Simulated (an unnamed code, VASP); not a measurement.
**One calculation of Si4Sn, two programs**

The input INCAR:

```
  ALGO = Normal
  EDIFF = 1E-6
  EDIFFG = -0.04
  ENCUT = 600
  GGA = PE
  IBRION = 2
  ISIF = 3
  ISMEAR = 0
  LASPH = True
  LCHARG = False
  LREAL = False
  LWAVE = False
  NELM = 60
  NSW = 90
  PREC = Accurate
  SIGMA = 0.1
```

File KPOINTS:

```
k-points
0
Gamma
  4 4 6
```

Contents of POSCAR:

```
Si4Sn
1.0
    3.4130297300     -4.0930553700      0.0000000000
    3.4130297300      4.0930553700      0.0000000000
    0.0000000000      0.0000000000      3.1100620900
Si Sn
4 1
Direct
    0.7327440800      0.2672559200      0.5000000000
    0.2835574700      0.2835574700      0.0000000000
    0.7164425300      0.7164425300      0.0000000000
    0.2672559200      0.7327440800      0.5000000000
    0.5000000000      0.5000000000      0.5000000000
```

Input for the unnamed code:

```yaml
crystal:
  lattice:
    - [3.41302973, -4.09305537, 0.0]
    - [3.41302973, 4.09305537, 0.0]
    - [0.0, 0.0, 3.11006209]
  atoms:
    - { symbol: Si, position: [0.73274408, 0.26725592, 0.5] }
    - { symbol: Si, position: [0.28355747, 0.28355747, 0.0] }
    - { symbol: Si, position: [0.71644253, 0.71644253, 0.0] }
    - { symbol: Si, position: [0.26725592, 0.73274408, 0.5] }
    - { symbol: Sn, position: [0.5, 0.5, 0.5] }
basis:
  ecutwfc: 420
kpoints:
  mp_grid: { grid: [4, 4, 6] }
hamiltonian:
  xc: pbe
scf:
  occupations: { method: gaussian, width: 0.1 }
  lower_state_search: "off"
output:
  forces: true
  stress: true
  eigenvalues: true
relax:
  adjacent_minimum: "off"
  f_tol: 0.04
  max_steps: 70
  cell: { stress_tol: 0.4 }
```

Change from the starting cell: species swapped into the FeCl4 type (Cmmm, No. 65).

Alike in both runs: task relaxation of cell and atoms; functional PBE; k mesh 4 × 4 × 6; occupations gaussian, width 0.1 eV; no spin polarisation.

```csv
,VASP,unnamed code
version,VASP 6.6.1,unnamed code
potentials or method,"VASP PAW PBE potentials, release 64 (Si, Sn_d), cutoff 600 eV","scalar-relativistic, plane waves, PAW"
valence electrons in the cell,30,30
```

|  | VASP | unnamed code | unnamed code less VASP |
| --- | --- | --- | --- |
| gap on the k mesh at the Fermi level, each at its own relaxed structure (eV) | none | none | - |
| relaxed volume (Å³/atom) | 20.71 | 20.73 | +0.025 |
| relaxed cell length with the largest relative difference (Å) | 5.616 | 5.619 | +0.0031 |

A gap of «none» marks a metal or a gap that the smearing closes.

Noted on VASP's run: the volume moved by over 15 %.

How long it took:

|  | unnamed code | VASP |
| --- | --- | --- |
| wall time | 44 s | not given |
| run on | 1 thread | 1 core |
| processor | Intel Xeon at 2.7 GHz | Intel Xeon 6975P-C (Granite Rapids) |
| launch command | `dft run input.yaml --threads 1 --pin off --max-ram 2560MiB --backend cpu --events-out ev --progress --plain --runs-dir out` | `mpirun -np 1 vasp_std > vasp.out` |

Each time is that of a single run on a shared host, so it is rough. The unnamed code's time covers its whole relaxation, of 11 steps. The unnamed code was a development build. These times show the scale of the cost.
